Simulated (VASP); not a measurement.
**GaN: single point with PBE**

System: GaN.

```
CELL_PARAMETERS angstrom
4.86202 -1.84141 0.99304
-1.93538 7.27741 -0.69765
0.88803 -0.50608 4.86965
ATOMIC_POSITIONS crystal
Ga 0.39790 0.89137 0.81008
Ga 0.74331 0.40075 0.95348
Ga 0.22996 0.54418 0.30579
Ga 0.87045 0.72365 0.47659
Ga 0.41895 0.19780 0.45067
Ga 0.91816 0.04905 0.10706
N 0.61252 0.80885 0.41920
N 0.65343 0.12626 0.05117
N 0.28629 0.30658 0.23605
N 0.12741 0.95851 0.72192
N 0.10891 0.65158 0.07918
N 0.77485 0.45073 0.58683
```

```
Program                : VASP 6.6.1
Task                   : single point
Functional             : PBE
Potentials or basis    : VASP PAW PBE potentials, release 64 (Ga_d, N)
Cutoff                 : 520 eV
k mesh                 : 4 × 3 × 4
Occupations            : gaussian, width 0.1 eV
Spin                   : no spin polarisation
Dipole correction      : no
Further INCAR settings : ALGO = Normal; EDIFF = 1e-06; NBANDS = 66; ISYM = 0
```

```yaml
Pressure: 0.0 GPa
Largest_force: 0.025 eV/Å
Band_gap_on_the_k_mesh: 1.31 eV
```

Forces on the atoms (eV/Å):
```
Ga   0.008 -0.004  0.018
Ga   0.018  0.003 -0.011
Ga   0.003 -0.008 -0.010
Ga  -0.001 -0.008  0.004
Ga  -0.003  0.008  0.011
Ga   0.002  0.006  0.004
N   -0.002  0.006  0.001
N    0.006  0.008 -0.016
N   -0.011 -0.006  0.003
N   -0.007 -0.006 -0.004
N    0.003  0.007 -0.018
N   -0.017 -0.005  0.017
```

Stress tensor (GPa, compression positive):
```
 0.03  0.07 -0.09
 0.07 -0.02  0.02
-0.09  0.02  0.04
```

Levels at points of the mesh, in eV from the valence-band top:
```csv
k point,band 52,band 53,band 54,band 55,band 56,band 57
"(0.00, 0.00, 0.00)",-0.27,-0.08,0.00,1.31,4.20,4.87
"(0.50, 0.00, 0.00)",-1.38,-1.11,-0.75,4.04,4.38,4.44
"(0.00, 0.00, 0.50)",-0.90,-0.75,-0.45,3.61,4.16,4.51
"(0.50, 0.00, 0.50)",-1.07,-0.91,-0.54,4.30,4.80,5.11
```

It took 5.1 min on 1 thread of Intel(R) Xeon(R) Platinum 8559C (Emerald Rapids), on a shared host, peak memory 0.37 GiB.
